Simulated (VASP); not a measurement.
Wanted: the native input for a VASP 6.6.1 run.

```
Task                   : single point
Functional             : PBE
Potentials or basis    : VASP PAW PBE potentials, release 64 (Al, Co)
Cutoff                 : 520 eV
k mesh                 : 12 × 12 × 10
Occupations            : gaussian, width 0.1 eV
Spin                   : no spin polarisation
Dipole correction      : no
Further INCAR settings : ALGO = Fast; EDIFF = 1e-07; NBANDS = 27
```

The structure of AlCo lies in POSCAR:

```
AlCo
1.0
    5.1259579899      0.0000000000      0.0000000000
   -2.5629789949      4.4392098379      0.0000000000
    0.0000000000      0.0000000000      3.8151564778
Al Co
3 3
Direct
    0.5000000000      0.0000000000      0.0000000000
    0.5000000000      0.5000000000      0.0000000000
    0.0000000000      0.5000000000      0.0000000000
    0.0000000000      0.0000000000      0.0000000000
    0.3333333333      0.6666666667      0.5000000000
    0.6666666667      0.3333333333      0.5000000000
```

These files were run (other wordings do the same):

INCAR

```
  ALGO = Fast
  EDIFF = 1E-7
  ENCUT = 520
  GGA = PE
  ISIF = 2
  ISMEAR = 0
  LASPH = T
  LCHARG = F
  LREAL = F
  LWAVE = F
  NBANDS = 27
  NELM = 80
  PREC = Accurate
  SIGMA = 0.1
```

KPOINTS

```
k-points
0
Gamma
  12 12 10
```

Potentials or basis: VASP PAW PBE potentials, release 64 (Al, Co).

Launch:

```sh
$ cat potpaw_PBE.64/Al/POTCAR potpaw_PBE.64/Co/POTCAR > POTCAR
$ mpirun -np 1 vasp_std > vasp.out
```

Results of the run:

The pressure is 0.1 GPa. The band gap on the k mesh is zero (bands 18 and 19 overlap by 0.48 eV).

Caveat: the run has no spin polarisation.

Wall time 10 min on 1 thread of AMD EPYC 7R13, with other jobs on the host, peak memory 0.33 GiB.
